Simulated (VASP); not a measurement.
# BeS5 (P4/mmm) in VASP: further runs

BeS5 is run at these levels: PBE; tasks: single point, relaxation of cell and atoms.

All numbers are computed with VASP 6.6.1; they aren't measurements. Logs are shortened: lines on timing, memory, paths and dates and some standing lists are left out, and cuts for length are marked.

## 1. The cell of the first run

The structure is tetragonal, space group P4/mmm (No. 123). The conventional cell has a = 7.538 Å, b = 7.538 Å, c = 3.680 Å, α = 90.00°, β = 90.00°, γ = 90.00°. Be (site symmetry 4/mmm) has 2 S at 1.84 Å within 2.4 Å. S (site symmetry 4/mmm) has 2 Be at 1.84 Å within 2.4 Å. Within 2.8 Å of S (site symmetry m2m) lie 2 S at 2.13 Å.

The cell was generated, and may not be a known phase.

## 2. Single point, PBE

INCAR reads:

```
  PREC = Accurate
  ENCUT = 520
  EDIFF = 1E-6
  ISMEAR = 0
  SIGMA = 0.1
  LREAL = F
  LASPH = T
  NELM = 80
  ALGO = Normal
  ISIF = 2
  LWAVE = F
  LCHARG = F
  GGA = PE
  NBANDS = 25
```

KPOINTS reads:

```
Automatic mesh
0
Gamma
  6 6 10
```

POSCAR reads:

```
BeS5
1.0
    7.5379919038      0.0000000000      0.0000000000
    0.0000000000      7.5379919038      0.0000000000
    0.0000000000      0.0000000000      3.6804621941
Be S
1 5
Direct
    0.5000000000      0.5000000000      0.0000000000
    0.5000000000      0.5000000000      0.5000000000
    0.1411523654      0.1411523654      0.0000000000
    0.8588476346      0.8588476346      0.0000000000
    0.8588476346      0.1411523654      0.0000000000
    0.1411523654      0.8588476346      0.0000000000
```

Potentials or basis: VASP PAW PBE potentials, release 64 (Be, S).

Launch:

```bash
$ cat potpaw_PBE.64/Be/POTCAR potpaw_PBE.64/S/POTCAR > POTCAR
$ mpirun -np 1 vasp_std > vasp.out
```

OUTCAR:

```text
PREC = Accurate
   ENCUT = 520
   EDIFF = 1E-6
   ISMEAR = 0
   LREAL = F
   LASPH = T
   NELM = 80
   ISIF = 2
   GGA = PE

 ion  position               nearest neighbor table
   1  0.500  0.500  0.000-   2 1.84   2 1.84
   2  0.500  0.500  0.500-   1 1.84   1 1.84
   3  0.141  0.141  0.000-   5 2.13   6 2.13
   4  0.859  0.859  0.000-   5 2.13   6 2.13
   5  0.859  0.141  0.000-   3 2.13   4 2.13
   6  0.141  0.859  0.000-   3 2.13   4 2.13

  LATTYP: Found a simple tetragonal cell.
 ALAT       =     7.5379919038
 C/A-ratio  =     0.4882549943

  Lattice vectors:

 A1 = (   7.5379919038,   0.0000000000,   0.0000000000)
 A2 = (   0.0000000000,   7.5379919038,   0.0000000000)
 A3 = (   0.0000000000,   0.0000000000,   3.6804621941)

Analysis of symmetry for initial positions (statically):
=====================================================================
 Subroutine PRICEL returns:
 Original cell was already a primitive cell.

 Routine SETGRP: Setting up the symmetry group for a
 simple tetragonal supercell.

 Subroutine GETGRP returns: Found 16 space group operations
 (whereof 16 operations were pure point group operations)
 out of a pool of 16 trial point group operations.

The static configuration has the point symmetry D_4h.

Analysis of symmetry for dynamics (positions and initial velocities):
=====================================================================
 Subroutine PRICEL returns:
 Original cell was already a primitive cell.

 Routine SETGRP: Setting up the symmetry group for a
 simple tetragonal supercell.

 Subroutine GETGRP returns: Found 16 space group operations
 (whereof 16 operations were pure point group operations)
 out of a pool of 16 trial point group operations.

The dynamic configuration has the point symmetry D_4h.

 Subroutine INISYM returns: Found 16 space group operations
 (whereof 16 operations are pure point group operations),
 and found     1 'primitive' translations

----------------------------------------------------------------------------------------

                                     Primitive cell

  volume of cell :     209.1287

  direct lattice vectors                    reciprocal lattice vectors
     7.537991904  0.000000000  0.000000000     0.132661326  0.000000000  0.000000000
     0.000000000  7.537991904  0.000000000     0.000000000  0.132661326  0.000000000
[... 93 lines left out ...]
   EDIFF  = 0.1E-05   stopping-criterion for ELM
   LREAL  =      F    real-space projection
   EDIFFG = 0.1E-04   stopping-criterion for IOM
   NSW    =      0    number of steps for IOM
   IBRION =     -1    ionic relax: 0-MD 1-quasi-New 2-CG
   NFREE  =      0    steps in history (QN), initial steepest desc. (CG)
   ISIF   =      2    stress and relaxation
   ISYM   =      2    0-nonsym 1-usesym 2-fastsym
   POTIM  = 0.5000    time-step for ionic-motion
   TEBEG  =    0.0;   TEEND  =   0.0 temperature during run
   PSTRESS=    0.0 pullay stress
   NELECT =      32.0000    total number of electrons
   NUPDOWN=      -1.0000    fix difference up-down
   EMIN   =  10.00;   EMAX   =-10.00  energy-range for DOS
   EFERMI =   0.00;   METHOD = LEGACY
   ISMEAR =     0;   SIGMA  =   0.10  broadening in eV -4-tet -1-fermi 0-gaus
   EFERMI_NEDOS =   21; number of points for ismear=-14 and -15
   IALGO  =     38    algorithm
   IMIX   =      4    mixing-type and parameters
     AMIX     =   0.40;   BMIX     =  1.00
     AMIX_MAG =   1.60;   BMIX_MAG =  1.00
  volume/ion in A,a.u.               =      34.85       235.21
  Fermi-wavevector in a.u.,A,eV,Ry     =   0.875629  1.654699 10.431948  0.766727
  Thomas-Fermi vector in A             =   1.995327
   LORBIT       =      0    0 simple, 1 ext, 2 COOP (PROOUT), +10 PAW based schemes
   GGA     = PE    functional components
   LHFCALC =     F    Hartree Fock is set to
   AEXX    =    0.0000 exact exchange contribution
   IVDW    =     0    specifies the selected vdW correction
   LEPSILON=     F    determine dielectric tensor
   LRPA    =     F    only Hartree local field effects (RPA)
 non-spin polarized calculation
 Gauss-broadening in eV      SIGMA  =   0.10
  energy-cutoff  :      520.00
  volume of cell :      209.13
 maximum number of plane-waves:      5670
   NGX = 29   NGY = 29   NGZ = 13

 number of electron      32.0000002 magnetization

 Free energy of the ion-electron system (eV)
  ---------------------------------------------------
  ext. energy  EPLUGINS =         0.00000000
  ---------------------------------------------------
  free energy    TOTEN  =       -22.53906910 eV

  energy without entropy =      -22.50272108  energy(sigma->0) =      -22.52089509

 E-fermi :   0.8393     XC(G=0):  -6.5138

 val. band max:        0.8375069488   @ k =   0.3333   0.0000   0.2000
 cond. band min:       0.8395909836   @ k =   0.5000   0.0000   0.2000
 fundamental gap:      0.0020840349
 Fermi energy:         0.8392591272

 k-point     1 :       0.0000    0.0000    0.0000
  band No.  band energies     occupation
      1     -16.7743      2.00000
      2     -13.3558      2.00000
      3     -13.3558      2.00000
      4     -12.5381      2.00000
      5      -9.4901      2.00000
      6      -6.4517      2.00000
[... 661 lines left out ...]
     24       5.6271      0.00000
     25       6.2002      0.00000

 [... further k-points ...]

------------------------ aborting loop because EDIFF is reached ----------------------------------------

  FORCE on cell =-STRESS in cart. coord.  units (eV):
  Direction    XX          YY          ZZ          XY          YZ          ZX
  --------------------------------------------------------------------------------------
  -------------------------------------------------------------------------------------
  Total       -0.3828766     -0.3828766      0.0037827      0.0000000     -0.0000000      0.0000000
  in kB       -2.9332949     -2.9332949      0.0289802      0.0000000     -0.0000000      0.0000000
  external PRESSURE =      -1.9458699 kB  Pullay stress =       0.0000000 kB

 VOLUME and BASIS-vectors are now :
 -----------------------------------------------------------------------------
  energy-cutoff  :      520.00
  volume of cell :      209.13
      direct lattice vectors                 reciprocal lattice vectors
     7.537991904  0.000000000  0.000000000     0.132661326  0.000000000  0.000000000
     0.000000000  7.537991904  0.000000000     0.000000000  0.132661326  0.000000000
     0.000000000  0.000000000  3.680462194     0.000000000  0.000000000  0.271705005

 POSITION                                       TOTAL-FORCE (eV/Angst)
 -----------------------------------------------------------------------------------
      3.76900      3.76900      0.00000        -0.000000      0.000000      0.000000
      3.76900      3.76900      1.84023        -0.000000      0.000000      0.000000
      1.06401      1.06401      0.00000        -0.084317     -0.084317      0.000000
      6.47399      6.47399      0.00000         0.084317      0.084317     -0.000000
      6.47399      1.06401      0.00000         0.084317     -0.084317     -0.000000
      1.06401      6.47399      0.00000        -0.084317      0.084317      0.000000
 -----------------------------------------------------------------------------------
    total drift:                                0.000000      0.000000     -0.000000

  FREE ENERGIE OF THE ION-ELECTRON SYSTEM (eV)
  ---------------------------------------------------
  free  energy   TOTEN  =       -22.5390690965 eV

  energy  without entropy=      -22.5027210757  energy(sigma->0) =      -22.52089509
```

stdout:

```text
POSCAR found type information on POSCAR BeS
 POSCAR found :  2 types and       6 ions
 scaLAPACK will be used
 LDA part: xc-table for (Slater+PW92), standard interpolation
 POSCAR, INCAR and KPOINTS ok, starting setup
 FFT: planning ... GRIDC
 FFT: planning ... GRID_SOFT
 FFT: planning ... GRID
 WAVECAR not read
 entering main loop
```

It took 6.4 min on 1 thread of Intel Xeon 6975P-C (Granite Rapids), shared host; peak memory 0.43 GiB.

Results:

* Free energy: -22.5391 eV
* Pressure: -0.2 GPa
* Largest force: 0.119 eV/Å
* Band gap on the k mesh: zero (bands 16 and 17 overlap by 0.31 eV)

Forces on the atoms (eV/Å):
```
Be   0.000  0.000  0.000
S    0.000  0.000  0.000
S   -0.084 -0.084  0.000
S    0.084  0.084  0.000
S    0.084 -0.084  0.000
S   -0.084  0.084  0.000
```

Caveat: semilocal functionals underestimate gaps, and a narrow one can read as zero.

## 3. Relaxation of cell and atoms, PBE

This run uses another cell than the first one, of 34.20 Å³/atom.

INCAR reads:

```
SYSTEM = BeS5
  PREC = Accurate
  ENCUT = 600
  EDIFF = 1E-6
  ISMEAR = 0
  SIGMA = 0.1
  LREAL = .False.
  LASPH = .True.
  NELM = 60
  ALGO = Normal
  ISIF = 3
  LWAVE = .False.
  LCHARG = .False.
  GGA = PE
  IBRION = 2
  NSW = 90
  EDIFFG = -0.04
```

KPOINTS reads:

```
regular mesh
0
Gamma
  4 4 6
  0 0 0
```

POSCAR reads:

```
BeS5
1.0
    7.4488863501      0.0000000000      0.0000000000
    0.0000000000      7.4488863501      0.0000000000
    0.0000000000      0.0000000000      3.6977167944
Be S
1 5
Direct
    0.5000000000      0.5000000000      0.0000000000
    0.5000000000      0.5000000000      0.5000000000
    0.1429475788      0.1429475788      0.0000000000
    0.8570524212      0.8570524212      0.0000000000
    0.8570524212      0.1429475788      0.0000000000
    0.1429475788      0.8570524212      0.0000000000
```

Potentials or basis: VASP PAW PBE potentials, release 64 (Be, S).

Launch:

```bash
$ cat potpaw_PBE.64/Be/POTCAR potpaw_PBE.64/S/POTCAR > POTCAR
$ mpirun -np 1 vasp_std > vasp.out
```

Wall time 6.2 min (1 thread of Intel Xeon 6975P-C (Granite Rapids), shared host); peak memory 0.38 GiB.

The run converged. Its results:

- Free energy: -22.5326 eV
- Relaxed volume: 33.89 Å³/atom
- Relaxed cell: a = 7.439 Å, b = 7.439 Å, c = 3.675 Å, α = 90.00°, β = 90.00°, γ = 90.00°
- Space group after relaxing (to 0.1 Å): P4/mmm (No. 123)
- Energy gained by relaxing: 0.6 meV/atom
- Ionic steps: 4
- Pressure after relaxing: 0.0 GPa
- Largest force after relaxing: 0.013 eV/Å
- Band gap on the k mesh: zero (bands 16 and 17 overlap by 0.31 eV)

Forces on the atoms (eV/Å):
```
Be   0.000  0.000  0.000
S    0.000  0.000  0.000
S   -0.009 -0.009  0.000
S    0.009  0.009  0.000
S    0.009 -0.009  0.000
S   -0.009  0.009  0.000
```

The path:
```tsv
step	energy change (eV)	largest force (eV/Å)	pressure (GPa)	volume (Å³)
1	0.0000	0.1532	-0.41	205.17
2	-0.0015	0.1757	0.30	202.56
3	-0.0034	0.0320	-0.01	203.67
4	-0.0039	0.0126	0.02	203.33
```

Final structure:
```yaml
crystal:
  lattice:
    - [7.43862, 0.00000, 0.00000]
    - [0.00000, 7.43862, 0.00000]
    - [0.00000, 0.00000, 3.67460]
  atoms:
    - { symbol: Be, position: [0.50000, 0.50000, 0.00000] }
    - { symbol: S, position: [0.50000, 0.50000, 0.50000] }
    - { symbol: S, position: [0.14261, 0.14261, 0.00000] }
    - { symbol: S, position: [0.85739, 0.85739, 0.00000] }
    - { symbol: S, position: [0.85739, 0.14261, 0.00000] }
    - { symbol: S, position: [0.14261, 0.85739, 0.00000] }
```

Levels at points of the mesh, in eV from the Fermi level:
```tsv
k point	band 14	band 15	band 16	band 17	band 18	band 19
(0.00, 0.00, 0.00)	-1.87	-1.87	0.19	0.19	0.50	2.41
(0.50, 0.00, 0.00)	-1.87	-1.87	-0.31	0.16	0.50	2.29
(0.50, 0.50, 0.00)	-1.87	-1.87	-0.12	-0.12	0.50	1.79
(0.00, 0.00, 0.50)	-2.16	-2.16	-0.97	0.43	0.43	1.84
(0.50, 0.00, 0.50)	-2.28	-2.21	-0.86	0.20	0.46	1.32
(0.50, 0.50, 0.50)	-2.15	-2.15	-1.01	0.05	0.05	2.03
```

Caveat: semilocal functionals underestimate gaps, and a narrow one can read as zero.
